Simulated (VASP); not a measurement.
# TeWSe (v_ha.a) in VASP: single point with PBEsol+D3(BJ)

Aim: the single point of TeWSe (v_ha.a) with PBEsol+D3(BJ).

All numbers are computed with VASP 6.6.1; they aren't measurements. Logs are shortened: lines on timing, memory, paths and dates and some standing lists are left out, and cuts for length are marked.

### 1 The cell of the first run

The cell holds a slab with vacuum, 3 atoms: a = 3.344 Å, b = 3.344 Å, c = 21.680 Å, α = 90.00°, β = 90.00°, γ = 120.00°.

### 2 Single point, PBEsol+D3(BJ)

The input, INCAR:

```
PREC     = Accurate       # precision mode
ENCUT    = 400            # plane-wave cutoff, eV
EDIFF    = 1E-6           # SCF threshold, eV
ISMEAR   = 0              # smearing method
SIGMA    = 0.04           # smearing width, eV
LREAL    = False          # projectors in reciprocal space
LASPH    = True           # aspherical terms in the spheres
NELM     = 120            # most SCF steps
ALGO     = Normal         # electronic algorithm
ISIF     = 2              # what is computed and relaxed
LWAVE    = False          # write WAVECAR
LCHARG   = False          # write CHGCAR
LDIPOL   = True         
IDIPOL   = 3            
DIPOL    = 0.5 0.5 0.423
GGA      = PS             # functional
IVDW     = 12             # dispersion correction
NBANDS   = 20             # bands
GGA_COMPAT= False        
NELMDL   = -8
```

The input, KPOINTS:

```
regular mesh
0
Gamma
  12 12 1
```

The input, POSCAR:

```
TeWSe
1.0
    3.3444425135      0.0000000000      0.0000000000
   -1.6722212568      2.8963721782      0.0000000000
    0.0000000000      0.0000000000     21.6800000000
Se W Te
1 1 1
Direct
    0.6666666667      0.3333333333      0.3436316685
    0.3333333333      0.6666666667      0.4187682600
    0.6666666667      0.3333333333      0.5054741138
```

Potentials or basis: VASP PAW PBE potentials, release 64 (Se, W_sv, Te).

Run with:

```sh
$ cat potpaw_PBE.64/Se/POTCAR potpaw_PBE.64/W_sv/POTCAR potpaw_PBE.64/Te/POTCAR > POTCAR
$ mpirun -np 1 vasp_std > vasp.out
```

OUTCAR:

```text
PREC = Accurate
   ENCUT = 400
   EDIFF = 1E-6
   ISMEAR = 0
   LREAL = False
   LASPH = True
   NELM = 120
   ISIF = 2
   GGA = PS
   IVDW = 12
   NELMDL = -8
 IVDW          = 12

 ion  position               nearest neighbor table
   1  0.667  0.333  0.344-   2 2.53   2 2.53   2 2.53
   2  0.333  0.667  0.419-   1 2.53   1 2.53   1 2.53   3 2.69   3 2.69   3 2.69
   3  0.667  0.333  0.505-   2 2.69   2 2.69   2 2.69

  LATTYP: Found a hexagonal cell.
 ALAT       =     3.3444425135
 C/A-ratio  =     6.4823957692

  Lattice vectors:

 A1 = (   3.3444425135,   0.0000000000,   0.0000000000)
 A2 = (  -1.6722212568,   2.8963721782,   0.0000000000)
 A3 = (   0.0000000000,   0.0000000000,  21.6800000000)

Analysis of symmetry for initial positions (statically):
=====================================================================
 Subroutine PRICEL returns:
 Original cell was already a primitive cell.

 Routine SETGRP: Setting up the symmetry group for a
 hexagonal supercell.

 Subroutine GETGRP returns: Found  6 space group operations
 (whereof  6 operations were pure point group operations)
 out of a pool of 24 trial point group operations.

The static configuration has the point symmetry C_3v.

Analysis of symmetry for dynamics (positions and initial velocities):
=====================================================================
 Subroutine PRICEL returns:
 Original cell was already a primitive cell.

 Routine SETGRP: Setting up the symmetry group for a
 hexagonal supercell.

 Subroutine GETGRP returns: Found  6 space group operations
 (whereof  6 operations were pure point group operations)
 out of a pool of 24 trial point group operations.

The dynamic configuration has the point symmetry C_3v.

 Subroutine INISYM returns: Found  6 space group operations
 (whereof  6 operations are pure point group operations),
 and found     1 'primitive' translations

----------------------------------------------------------------------------------------

                                     Primitive cell

  volume of cell :     210.0087

  direct lattice vectors                    reciprocal lattice vectors
     3.344442514  0.000000000  0.000000000     0.299003495  0.172629748  0.000000000
    -1.672221257  2.896372178  0.000000000     0.000000000  0.345259497  0.000000000
     0.000000000  0.000000000 21.680000000     0.000000000  0.000000000  0.046125461

  length of vectors
     3.344442514  3.344442514 21.680000000     0.345259497  0.345259497  0.046125461

[... 80 lines left out ...]
   IBRION =     -1    ionic relax: 0-MD 1-quasi-New 2-CG
   NFREE  =      0    steps in history (QN), initial steepest desc. (CG)
   ISIF   =      2    stress and relaxation
   ISYM   =      2    0-nonsym 1-usesym 2-fastsym
   POTIM  = 0.5000    time-step for ionic-motion
   TEBEG  =    0.0;   TEEND  =   0.0 temperature during run
   PSTRESS=    0.0 pullay stress
   NELECT =      26.0000    total number of electrons
   NUPDOWN=      -1.0000    fix difference up-down
   EMIN   =  10.00;   EMAX   =-10.00  energy-range for DOS
   EFERMI =   0.00;   METHOD = LEGACY
   ISMEAR =     0;   SIGMA  =   0.04  broadening in eV -4-tet -1-fermi 0-gaus
   EFERMI_NEDOS =   21; number of points for ismear=-14 and -15
   IALGO  =     38    algorithm
   IMIX   =      4    mixing-type and parameters
     AMIX     =   0.40;   BMIX     =  1.00
     AMIX_MAG =   1.60;   BMIX_MAG =  1.00
  volume/ion in A,a.u.               =      70.00       472.40
  Fermi-wavevector in a.u.,A,eV,Ry     =   0.815931  1.541886  9.057991  0.665744
  Thomas-Fermi vector in A             =   1.926108
   LORBIT       =      0    0 simple, 1 ext, 2 COOP (PROOUT), +10 PAW based schemes
   GGA     = PS    functional components
   LHFCALC =     F    Hartree Fock is set to
   AEXX    =    0.0000 exact exchange contribution
   IVDW    =    12    specifies the selected vdW correction
   LEPSILON=     F    determine dielectric tensor
   LRPA    =     F    only Hartree local field effects (RPA)
 non-spin polarized calculation
 Gauss-broadening in eV      SIGMA  =   0.04
  energy-cutoff  :      400.00
  volume of cell :      210.01
 maximum number of plane-waves:      3887
 NGX is ok and might be reduce to    24
   NGX = 11   NGY = 11   NGZ = 71

 number of electron      26.0000000 magnetization

 dipolmoment           0.000000      0.000000     -0.036375 electrons x Angstroem

 Free energy of the ion-electron system (eV)
  ---------------------------------------------------
  ext. energy  EPLUGINS =         0.00000000
  ---------------------------------------------------
  free energy    TOTEN  =       -22.03715433 eV

  energy without entropy =      -22.03715433  energy(sigma->0) =      -22.03715433

 E-fermi :  -0.8140     XC(G=0):  -3.9114

 val. band max:       -1.1631341525   @ k =   0.3333   0.3333   0.0000
 cond. band min:       0.3337025376   @ k =   0.1667   0.1667   0.0000
 fundamental gap:      1.4968366900
 Fermi energy:        -0.8139655253

 k-point     1 :       0.0000    0.0000    0.0000
  band No.  band energies     occupation
      1     -74.9322      2.00000
      2     -39.2161      2.00000
      3     -39.0648      2.00000
      4     -39.0648      2.00000
      5     -15.4331      2.00000
      6     -13.9738      2.00000
[... 426 lines left out ...]
     19       4.8294      0.00000
     20       7.0343      0.00000

------------------------ aborting loop because EDIFF is reached ----------------------------------------

 vacuum level on the upper side and lower side of the slab       (xc-potential included)        -0.337         0.323

 Edisp (eV)   -0.98215

 E8    (eV) :    -0.6969

  FORCE on cell =-STRESS in cart. coord.  units (eV):
  Direction    XX          YY          ZZ          XY          YZ          ZX
  --------------------------------------------------------------------------------------
  -------------------------------------------------------------------------------------
  Total       0.08813     0.08813     0.12215    -0.00000     0.00000    -0.00000
  in kB       0.67235     0.67235     0.93187    -0.00000     0.00000    -0.00000
  external pressure =        0.76 kB  Pullay stress =        0.00 kB

 VOLUME and BASIS-vectors are now :
 -----------------------------------------------------------------------------
  energy-cutoff  :      400.00
  volume of cell :      210.01
      direct lattice vectors                 reciprocal lattice vectors
     3.344442514  0.000000000  0.000000000     0.299003495  0.172629748  0.000000000
    -1.672221257  2.896372178  0.000000000     0.000000000  0.345259497  0.000000000
     0.000000000  0.000000000 21.680000000     0.000000000  0.000000000  0.046125461

 POSITION                                       TOTAL-FORCE (eV/Angst)
 -----------------------------------------------------------------------------------
      1.67222      0.96546      7.44993        -0.000000      0.000000     -0.052189
     -0.00000      1.93091      9.07890         0.000000     -0.000000      0.016492
      1.67222      0.96546     10.95868         0.000000      0.000000      0.035698
 -----------------------------------------------------------------------------------
    total drift:                                0.000000     -0.000000     -0.000093

  FREE ENERGIE OF THE ION-ELECTRON SYSTEM (eV)
  ---------------------------------------------------
  free  energy   TOTEN  =       -23.0193067857 eV

  energy  without entropy=      -23.0193067857  energy(sigma->0) =      -23.01930679

 vacuum level on the upper side and lower side of the slab         3.334         4.003
```

Wall time 64 s (1 thread of AMD EPYC 9R45 (Zen 5), shared host); peak memory 0.27 GiB.

What came out:

* Free energy: -23.0193 eV
* Largest force: 0.052 eV/Å
* Band gap on the k mesh: 1.50 eV, indirect (least direct gap 1.63 eV)
* Dispersion energy per atom: -0.327 eV

Forces in eV/Å, atoms in the order of the input:
```
Se   0.000  0.000 -0.052
W    0.000  0.000  0.016
Te   0.000  0.000  0.036
```

Levels at points of the mesh, in eV from the valence-band top:
```tsv
k point	band 10	band 11	band 12	band 13	band 14	band 15	band 16	band 17
(0.00, 0.00, 0.00)	-2.11	-0.70	-0.70	-0.36	3.11	3.11	3.99	4.01
(0.50, 0.00, 0.00)	-2.70	-2.05	-0.94	-0.37	2.38	2.40	3.46	4.25
```

Caveat: the PAW data sets were made with another functional, which shifts forces and pressure a little; spin-orbit coupling is left out, which moves the levels of the heavy elements.
